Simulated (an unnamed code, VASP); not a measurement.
**One calculation of Zn2Ga3Si3N8, two programs**

```
CELL_PARAMETERS angstrom
0.00647 -0.00896 -5.11951
3.16011 5.48896 0.00558
3.18365 -5.50255 -0.01357
ATOMIC_POSITIONS crystal
N 0.60417 0.15472 0.34369
N 0.60874 0.18643 0.82162
N 0.59684 0.67652 0.31316
N 0.65691 0.65188 0.85060
N 0.15584 0.36486 0.68337
N 0.10708 0.32289 0.16217
N 0.09661 0.82224 0.68406
N 0.15729 0.82036 0.13065
Si 0.01819 0.66988 0.83565
Si 0.51036 0.34001 0.67215
Si 0.50558 0.82516 0.16197
Zn 0.98943 0.66747 0.33396
Zn 0.49082 0.83301 0.66104
Ga 0.00592 0.16072 0.33298
Ga 0.99207 0.16187 0.83262
Ga 0.48247 0.34029 0.16238
```

Alike in both runs: functional PBE; k mesh 3 × 3 × 3; occupations gaussian, width 0.1 eV; no spin polarisation.

The unnamed code relaxed the structure, and its values are those at the end. VASP's run is a single point on that final structure, the one shown.

|  | VASP | unnamed code |
| --- | --- | --- |
| version | VASP 6.6.1 | unnamed code |
| potentials or method | VASP PAW PBE potentials, release 64 (N, Si, Zn, Ga_d) | scalar-relativistic, plane waves, PAW |
| plane-wave cutoff (eV) | 520 | 420 |
| valence electrons in the cell | 115 | 115 |

```csv
,VASP,unnamed code,unnamed code less VASP
gap on the k mesh at the Fermi level (eV),none,none,-
pressure (GPa),0.2,0.0,-0.18
rms of the force components (eV/Å),0.017,0.003,-0.0133
```

A gap of «none» marks a metal or a gap that the smearing closes.

The k mesh is coarse, so the values compare programs but aren't converged.

Run times:

|  | unnamed code | VASP |
| --- | --- | --- |
| wall time | 136 s | not given |
| run on | 4 threads | 1 core |
| processor | Arm Neoverse N1 | Intel Xeon 6975P-C (Granite Rapids) |
| launch command | `dft run input.yaml --threads 4 --pin off --max-ram 9216MiB --backend cpu --events-out ev --progress --plain --runs-dir out` | `mpirun -np 1 vasp_std > vasp.out` |

Each time is that of a single run on a shared host, so it is rough. The unnamed code's time covers its whole relaxation, of 11 steps. The unnamed code was a development build.
